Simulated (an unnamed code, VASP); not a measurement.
## One calculation of Li2S, two programs

Contents of INCAR:

```
SYSTEM = Li2S
PREC = Accurate ; ENCUT = 750
EDIFF = 1E-6 ; ISMEAR = 0
SIGMA = 0.01 ; LREAL = .False.
LASPH = .True. ; NELM = 120
ALGO = Normal ; ISIF = 2
LWAVE = .False. ; LCHARG = .True.
GGA = PE ; LELF = .True.
LVHAR = .True. ; NBANDS = 13
GGA_COMPAT = .False.
```

The input KPOINTS:

```
regular mesh
0
Gamma
  4 4 4
  0 0 0
```

POSCAR

```
Li2S
1.0
    0.0006900000      2.8385200000      2.8748800000
    2.8289000000     -0.0325400000      2.9081100000
    2.8066300000      2.8494700000     -0.0102600000
Li S
2 1
Direct
    0.2109198618      0.2775621909      0.2604767179
    0.7345200000      0.7468200000      0.7911200000
    0.0220700000      0.0121600000      0.0014900000
```

Input for the unnamed code:

```yaml
crystal:
  lattice:
    - [0.00069, 2.83852, 2.87488]
    - [2.8289, -0.03254, 2.90811]
    - [2.80663, 2.84947, -0.01026]
  atoms:
    - { symbol: Li, position: [0.21091986177872207, 0.2775621908715732, 0.2604767179281841] }
    - { symbol: Li, position: [0.73452, 0.74682, 0.79112] }
    - { symbol: S, position: [0.02207, 0.01216, 0.00149] }
basis:
  ecutwfc: 540.0
  xc_grid: 2
kpoints:
  mp_grid:
    grid: [4, 4, 4]
hamiltonian:
  xc: pbe
scf:
  convergence:
    dr2_threshold: 1.0e-09
  occupations:
    method: fixed
output:
  forces: true
  stress: true
```

Alike in both runs: task single point; functional PBE; k mesh 4 × 4 × 4; no spin polarisation.

|  | VASP | unnamed code |
| --- | --- | --- |
| version | VASP 6.6.1 | unnamed code |
| potentials or method | VASP PAW PBE potentials, release 64 (Li_sv, S), cutoff 750 eV | plane waves, PAW |
| occupations | gaussian, width 0.01 eV | fixed |
| valence electrons in the cell | 12 | 12 |

The unnamed code gave:

```
pressure (GPa)                                                : 0.5
traceless stress, the component that is largest in VASP (GPa) : -1.11
rms of the force components (eV/Å)                            : 0.263
```

Task: Estimate VASP's values.

Result: Pressure (GPa): 0.3; traceless stress, the component that is largest in VASP (GPa): -1.11; rms of the force components (eV/Å): 0.265.

Atom by atom the forces differ by 0.002 eV/Å (rms over components). The unnamed code's warnings: stress scf threshold loose.

The k mesh is coarse, so the values compare programs but aren't converged.
